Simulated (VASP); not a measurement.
# AlGa2N3 (an interface model) in VASP: further runs

The runs below take AlGa2N3 (an interface model) through single point, with PBEsol.

All numbers are computed with VASP 6.6.1; they aren't measurements. Logs are shortened: lines on timing, memory, paths and dates and some standing lists are left out, and cuts for length are marked.

## Step 1: The cell of the first run

The cell holds layers of an interface, 12 atoms: a = 3.096 Å, b = 3.096 Å, c = 13.555 Å, α = 90.00°, β = 90.00°, γ = 90.00°.

## Step 2: Single point, PBEsol

File INCAR:

```
  ALGO = Normal
  EDIFF = 1E-6
  ENCUT = 520
  GGA = PS
  GGA_COMPAT = False
  ISIF = 2
  ISMEAR = -1
  LASPH = True
  LCHARG = False
  LREAL = False
  LWAVE = False
  NBANDS = 56
  NELM = 120
  PREC = Accurate
  SIGMA = 0.05
```

File KPOINTS:

```
k-points
0
Gamma
  6 6 1
```

File POSCAR:

```
AlGa2N3
1.0
    2.1888610000      2.1888610000      0.0000000000
   -2.1888610000      2.1888610000      0.0000000000
    0.0000000000      0.0000000000     13.5545620000
Ga Al N
4 2 6
Direct
    0.0000000000      0.0000000000      0.0000000000
    0.0000000000      0.0000000000      0.3385150000
    0.5000000000      0.5000000000      0.1692570000
    0.5000000000      0.5000000000      0.5077720000
    0.0000000000      0.0000000000      0.6770300000
    0.5000000000      0.5000000000      0.8385150000
    0.5000000000      0.0000000000      0.0846290000
    0.5000000000      0.0000000000      0.4231440000
    0.5000000000      0.0000000000      0.7577720000
    0.0000000000      0.5000000000      0.2538860000
    0.0000000000      0.5000000000      0.5924010000
    0.0000000000      0.5000000000      0.9192570000
```

Potentials or basis: VASP PAW PBE potentials, release 64 (Ga_d, Al, N).

Run with:

```console
> cat potpaw_PBE.64/Ga_d/POTCAR potpaw_PBE.64/Al/POTCAR potpaw_PBE.64/N/POTCAR > POTCAR
> mpirun -np 1 vasp_std > vasp.out
```

OUTCAR:

```text
EDIFF = 1E-6
   ENCUT = 520
   GGA = PS
   ISIF = 2
   ISMEAR = -1
   LASPH = True
   LREAL = False
   NELM = 120
   PREC = Accurate

 ion  position               nearest neighbor table
   1  0.000  0.000  0.000-  12 1.90  12 1.90   7 1.93   7 1.93   6 3.10   6 3.10   6 3.10   6 3.10

   2  0.000  0.000  0.339-   8 1.93  10 1.93  10 1.93   8 1.93
   3  0.500  0.500  0.169-   7 1.93   7 1.93  10 1.93  10 1.93
   4  0.500  0.500  0.508-   8 1.93   8 1.93  11 1.93  11 1.93
   5  0.000  0.000  0.677-   9 1.90   9 1.90  11 1.93  11 1.93   6 3.10   6 3.10   6 3.10   6 3.10

   6  0.500  0.500  0.839-  12 1.90  12 1.90   9 1.90   9 1.90   1 3.10   5 3.10   1 3.10   1 3.10
                             5 3.10   5 3.10   1 3.10   5 3.10
   7  0.500  0.000  0.085-   3 1.93   3 1.93   1 1.93   1 1.93
   8  0.500  0.000  0.423-   4 1.93   4 1.93   2 1.93   2 1.93
   9  0.500  0.000  0.758-   5 1.90   5 1.90   6 1.90   6 1.90
  10  0.000  0.500  0.254-   2 1.93   3 1.93   2 1.93   3 1.93
  11  0.000  0.500  0.592-   4 1.93   5 1.93   5 1.93   4 1.93
  12  0.000  0.500  0.919-   6 1.90   6 1.90   1 1.90   1 1.90

  LATTYP: Found a simple tetragonal cell.
 ALAT       =     3.0955169123
 C/A-ratio  =     4.3787717476

  Lattice vectors:

 A1 = (   2.1888610000,   2.1888610000,   0.0000000000)
 A2 = (  -2.1888610000,   2.1888610000,   0.0000000000)
 A3 = (   0.0000000000,   0.0000000000,  13.5545620000)

Analysis of symmetry for initial positions (statically):
=====================================================================
 Subroutine PRICEL returns:
 Original cell was already a primitive cell.

 Routine SETGRP: Setting up the symmetry group for a
 simple tetragonal supercell.

 Subroutine GETGRP returns: Found  4 space group operations
 (whereof  4 operations were pure point group operations)
 out of a pool of 16 trial point group operations.

The static configuration has the point symmetry C_2v.

Analysis of symmetry for dynamics (positions and initial velocities):
=====================================================================
 Subroutine PRICEL returns:
 Original cell was already a primitive cell.

 Routine SETGRP: Setting up the symmetry group for a
 simple tetragonal supercell.

 Subroutine GETGRP returns: Found  4 space group operations
 (whereof  4 operations were pure point group operations)
 out of a pool of 16 trial point group operations.

The dynamic configuration has the point symmetry C_2v.

 Subroutine INISYM returns: Found  4 space group operations
 (whereof  4 operations are pure point group operations),
 and found     1 'primitive' translations

----------------------------------------------------------------------------------------

                                     Primitive cell

  volume of cell :     129.8829

  direct lattice vectors                    reciprocal lattice vectors
     2.188861000  2.188861000  0.000000000     0.228429306  0.228429306  0.000000000
    -2.188861000  2.188861000  0.000000000    -0.228429306  0.228429306  0.000000000
     0.000000000  0.000000000 13.554562000     0.000000000  0.000000000  0.073775899

  length of vectors
     3.095516912  3.095516912 13.554562000     0.323047823  0.323047823  0.073775899

  position of ions in fractional coordinates (direct lattice)
     0.000000000  0.000000000  0.000000000
     0.000000000  0.000000000  0.338515000
     0.500000000  0.500000000  0.169257000
     0.500000000  0.500000000  0.507772000
     0.000000000  0.000000000  0.677030000
     0.500000000  0.500000000  0.838515000
     0.500000000  0.000000000  0.084629000
     0.500000000  0.000000000  0.423144000
     0.500000000  0.000000000  0.757772000
     0.000000000  0.500000000  0.253886000
     0.000000000  0.500000000  0.592401000
     0.000000000  0.500000000  0.919257000

  ion indices of the primitive-cell ions
   primitive index   ion index
                 1           1
                 2           2
                 3           3
                 4           4
                 5           5
                 6           6
                 7           7
                 8           8
                 9           9
                10          10
                11          11
                12          12

----------------------------------------------------------------------------------------

 KPOINTS: k-points

Automatic generation of k-mesh.
 Grid dimensions read from file:
 generate k-points for:    6    6    1

 Generating k-lattice:

  Cartesian coordinates                     Fractional coordinates (reciprocal lattice)
     0.038071551  0.038071551  0.000000000     0.166666667  0.000000000  0.000000000
    -0.038071551  0.038071551  0.000000000     0.000000000  0.166666667  0.000000000
     0.000000000  0.000000000  0.073775899     0.000000000  0.000000000  1.000000000

  Length of vectors
     0.053841304  0.053841304  0.073775899

  Shift w.r.t. Gamma in fractional coordinates (k-lattice)
     0.000000000  0.000000000  0.000000000

 Subroutine IBZKPT returns following result:
 ===========================================

 Found     16 irreducible k-points:

 Following reciprocal coordinates:
            Coordinates               Weight
  0.000000  0.000000  0.000000      1.000000
  0.166667  0.000000  0.000000      2.000000
  0.000000  0.166667  0.000000      2.000000
  0.333333  0.000000  0.000000      2.000000
  0.000000  0.333333  0.000000      2.000000
  0.500000  0.000000  0.000000      1.000000
[... 8 lines left out ...]
 -0.333333  0.500000  0.000000      2.000000
  0.500000  0.500000  0.000000      1.000000
   k-points           NKPTS =     16   k-points in BZ     NKDIM =     16   number of bands    NBANDS=     56
   number of dos      NEDOS =    301   number of ions     NIONS =     12
   total plane-waves  NPLWV =  62208
   dimension x,y,z NGX =    24 NGY =   24 NGZ =  108
   dimension x,y,z NGXF=    48 NGYF=   48 NGZF=  216
   ions per type =               4   2   6
   NGX,Y,Z   is equivalent  to a cutoff of  12.89, 12.89, 13.25 a.u.
   NGXF,Y,Z  is equivalent  to a cutoff of  25.78, 25.78, 26.49 a.u.
 SYSTEM =  unknown system
   PREC   = accura    normal or accurate (medium, high low for compatibility)
   ISTART =      0    job   : 0-new  1-cont  2-samecut
   ICHARG =      2    charge: 1-file 2-atom 10-const
   ISPIN  =      1    spin polarized calculation?
   LNONCOLLINEAR =      F non collinear calculations
   LSORBIT =      F    spin-orbit coupling
   LASPH  =      T    aspherical Exc in radial PAW
   ENCUT  =  520.0 eV  38.22 Ry    6.18 a.u.   5.76  5.76 25.20*2*pi/ulx,y,z
   NELM   =    120;   NELMIN=  2; NELMDL= -5     # of ELM steps
   EDIFF  = 0.1E-05   stopping-criterion for ELM
   LREAL  =      F    real-space projection
[... 7 lines left out ...]
   TEBEG  =    0.0;   TEEND  =   0.0 temperature during run
   PSTRESS=    0.0 pullay stress
   NELECT =      88.0000    total number of electrons
   NUPDOWN=      -1.0000    fix difference up-down
   EMIN   =  10.00;   EMAX   =-10.00  energy-range for DOS
   EFERMI =   0.00;   METHOD = LEGACY
   ISMEAR =    -1;   SIGMA  =   0.05  broadening in eV -4-tet -1-fermi 0-gaus
   EFERMI_NEDOS =   21; number of points for ismear=-14 and -15
   IALGO  =     38    algorithm
   IMIX   =      4    mixing-type and parameters
     AMIX     =   0.40;   BMIX     =  1.00
     AMIX_MAG =   1.60;   BMIX_MAG =  1.00
  volume/ion in A,a.u.               =      10.82        73.04
  Fermi-wavevector in a.u.,A,eV,Ry     =   1.437866  2.717173 28.129485  2.067459
  Thomas-Fermi vector in A             =   2.556896
   LORBIT       =      0    0 simple, 1 ext, 2 COOP (PROOUT), +10 PAW based schemes
   GGA     = PS    functional components
   LHFCALC =     F    Hartree Fock is set to
   AEXX    =    0.0000 exact exchange contribution
   IVDW    =     0    specifies the selected vdW correction
   LEPSILON=     F    determine dielectric tensor
   LRPA    =     F    only Hartree local field effects (RPA)
 non-spin polarized calculation
  energy-cutoff  :      520.00
  volume of cell :      129.88
 maximum number of plane-waves:      3512
   NGX = 11   NGY = 11   NGZ = 51

 number of electron      87.9999989 magnetization

 Free energy of the ion-electron system (eV)
  ---------------------------------------------------
  ext. energy  EPLUGINS =         0.00000000
  ---------------------------------------------------
  free energy    TOTEN  =       -83.52108701 eV

  energy without entropy =      -83.52108701  energy(sigma->0) =      -83.52108701

 E-fermi :   7.0504     XC(G=0): -11.7914

 val. band max:        5.9284784909   @ k =   0.0000   0.0000   0.0000
 cond. band min:       8.2566630867   @ k =   0.0000   0.0000   0.0000
 fundamental gap:      2.3281845958
 Fermi energy:         7.0504054433

 k-point     1 :       0.0000    0.0000    0.0000
  band No.  band energies     occupation
      1     -10.2185      2.00000
      2      -9.8332      2.00000
      3      -9.6628      2.00000
      4      -9.0669      2.00000
      5      -9.0239      2.00000
      6      -8.3268      2.00000
[... 48 lines left out ...]
     55      15.2810      0.00000
     56      16.6382      0.00000

 k-point     2 :       0.1667    0.0000    0.0000
  band No.  band energies     occupation
      1      -9.9844      2.00000
      2      -9.6548      2.00000
      3      -9.4977      2.00000
      4      -9.0468      2.00000
      5      -8.9666      2.00000
      6      -8.2642      2.00000
[... 48 lines left out ...]
     55      15.1588      0.00000
     56      16.0200      0.00000
[... 765 lines left out ...]
     55      14.8737      0.00000
     56      14.9726      0.00000

 k-point    16 :       0.5000    0.5000    0.0000
  band No.  band energies     occupation
      1      -8.9673      2.00000
      2      -8.9339      2.00000
      3      -8.9299      2.00000
      4      -8.7216      2.00000
      5      -8.3831      2.00000
      6      -7.3879      2.00000
[... 48 lines left out ...]
     55      15.1086      0.00000
     56      15.1759      0.00000

------------------------ aborting loop because EDIFF is reached ----------------------------------------

  FORCE on cell =-STRESS in cart. coord.  units (eV):
  Direction    XX          YY          ZZ          XY          YZ          ZX
  --------------------------------------------------------------------------------------
  -------------------------------------------------------------------------------------
  Total        4.9396901      4.9396901      1.1514612     -0.1626564      0.0000000      0.0000000
  in kB       60.9338239     60.9338239     14.2039136     -2.0064572      0.0000000      0.0000000
  external PRESSURE =      45.3571872 kB  Pullay stress =       0.0000000 kB

 VOLUME and BASIS-vectors are now :
 -----------------------------------------------------------------------------
  energy-cutoff  :      520.00
  volume of cell :      129.88
      direct lattice vectors                 reciprocal lattice vectors
     2.188861000  2.188861000  0.000000000     0.228429306  0.228429306  0.000000000
    -2.188861000  2.188861000  0.000000000    -0.228429306  0.228429306  0.000000000
     0.000000000  0.000000000 13.554562000     0.000000000  0.000000000  0.073775899

 POSITION                                       TOTAL-FORCE (eV/Angst)
 -----------------------------------------------------------------------------------
      0.00000      0.00000      0.00000         0.000000      0.000000      0.868683
      0.00000      0.00000      4.58842        -0.000000     -0.000000      0.004244
      0.00000      2.18886      2.29420        -0.000000     -0.000000      0.001530
      0.00000      2.18886      6.88263         0.000000      0.000000      0.004928
      0.00000      0.00000      9.17685         0.000000      0.000000     -0.878682
      0.00000      2.18886     11.36570         0.000000      0.000000      0.031714
      1.09443      1.09443      1.14711         0.000000      0.000000      0.048924
      1.09443      1.09443      5.73553         0.000000      0.000000     -0.023261
      1.09443      1.09443     10.27127         0.000000      0.000000      0.017557
     -1.09443      1.09443      3.44131         0.000000      0.000000     -0.003072
     -1.09443      1.09443      8.02974         0.000000      0.000000      1.049207
     -1.09443      1.09443     12.46013         0.000000      0.000000     -1.121772
 -----------------------------------------------------------------------------------
    total drift:                                0.000000     -0.000000     -0.000088

  FREE ENERGIE OF THE ION-ELECTRON SYSTEM (eV)
  ---------------------------------------------------
  free  energy   TOTEN  =       -83.5210870130 eV

  energy  without entropy=      -83.5210870130  energy(sigma->0) =      -83.52108701
```

It took 2.3 min on 1 thread of Intel Xeon (Emerald Rapids), shared host; peak memory 0.28 GiB.

Results:

```yaml
Free_energy: -83.5211 eV
Pressure: 4.5 GPa
Largest_force: 1.122 eV/Å
Band_gap_on_the_k_mesh: 2.33 eV
```

Forces in eV/Å, atoms in the order of the input:
```
Ga   0.000  0.000  0.869
Ga   0.000  0.000  0.004
Ga   0.000  0.000  0.002
Ga   0.000  0.000  0.005
Al   0.000  0.000 -0.879
Al   0.000  0.000  0.032
N    0.000  0.000  0.049
N    0.000  0.000 -0.023
N    0.000  0.000  0.018
N    0.000  0.000 -0.003
N    0.000  0.000  1.049
N    0.000  0.000 -1.122
```

Caveat: the k points lie up to 0.46 Å⁻¹ apart; the PAW data sets were made with another functional, which shifts forces and pressure a little.

## Step 3: Single point, PBEsol

This run uses another cell than the first one, of 10.87 Å³/atom.

File INCAR:

```
SYSTEM = AlGa2N3
PREC = Accurate
ENCUT = 520
EDIFF = 1E-6
ISMEAR = -1
SIGMA = 0.05
LREAL = .False.
LASPH = .True.
NELM = 120
ALGO = Normal
ISIF = 2
LWAVE = .False.
LCHARG = .True.
GGA = PS
LELF = .True.
LVHAR = .True.
NBANDS = 56
GGA_COMPAT = .False.
```

File KPOINTS:

```
Automatic mesh
0
Gamma
  6 6 1
  0 0 0
```

File POSCAR:

```
AlGa2N3
1.0
    2.1888610000      2.1888610000      0.0000000000
   -2.1888610000      2.1888610000      0.0000000000
    0.0000000000      0.0000000000     13.6167383055
Ga Al N
4 2 6
Direct
    0.0000000000      0.0000000000      0.0004850000
    0.0000000000      0.0000000000      0.3400300000
    0.5000000000      0.5000000000      0.1703010000
    0.5000000000      0.5000000000      0.5098680000
    0.0000000000      0.0000000000      0.6749590000
    0.5000000000      0.5000000000      0.8354350000
    0.5000000000      0.0000000000      0.0854430000
    0.5000000000      0.0000000000      0.4248980000
    0.5000000000      0.0000000000      0.7552010000
    0.0000000000      0.5000000000      0.2551640000
    0.0000000000      0.5000000000      0.5955580000
    0.0000000000      0.5000000000      0.9148350000
```

Potentials or basis: VASP PAW PBE potentials, release 64 (Ga_d, Al, N).

Run with:

```console
> cat potpaw_PBE.64/Ga_d/POTCAR potpaw_PBE.64/Al/POTCAR potpaw_PBE.64/N/POTCAR > POTCAR
> mpirun -np 1 vasp_std > vasp.out
```

It took 2.6 min on 1 thread of Intel Xeon (Emerald Rapids), shared host; peak memory 0.28 GiB.

The run converged. Its results:

| Property | Result |
| --- | --- |
| Free energy | -83.5939 eV |
| Pressure | 3.4 GPa |
| Largest force | 0.013 eV/Å |
| Band gap on the k mesh | 2.33 eV |

Forces in eV/Å, atoms in the order of the input:
```
Ga   0.000  0.000 -0.003
Ga   0.000  0.000  0.005
Ga   0.000  0.000 -0.004
Ga   0.000  0.000  0.007
Al   0.000  0.000 -0.004
Al   0.000  0.000  0.003
N    0.000  0.000  0.006
N    0.000  0.000 -0.004
N    0.000  0.000 -0.001
N    0.000  0.000  0.001
N    0.000  0.000 -0.013
N    0.000  0.000  0.007
```

Stress tensor (GPa, compression positive):
```
 5.15  0.00  0.00
 0.00  5.15  0.00
 0.00  0.00 -0.18
```

Levels at points of the mesh, in eV from the valence-band top:
```
           k point  band 41  band 42  band 43  band 44  band 45  band 46  band 47  band 48
(0.00, 0.00, 0.00)    -0.67    -0.30     0.00     0.00     2.33     3.19     4.07     4.21
(0.50, 0.00, 0.00)    -0.81    -0.74    -0.73    -0.72     5.24     5.29     5.95     5.99
(0.00, 0.50, 0.00)    -0.81    -0.74    -0.73    -0.72     5.24     5.29     5.95     5.99
(0.50, 0.50, 0.00)    -2.74    -2.74    -2.74    -2.69     2.88     2.96     4.68     4.72
```

Caveat: the k points lie up to 0.46 Å⁻¹ apart; the PAW data sets were made with another functional, which shifts forces and pressure a little.
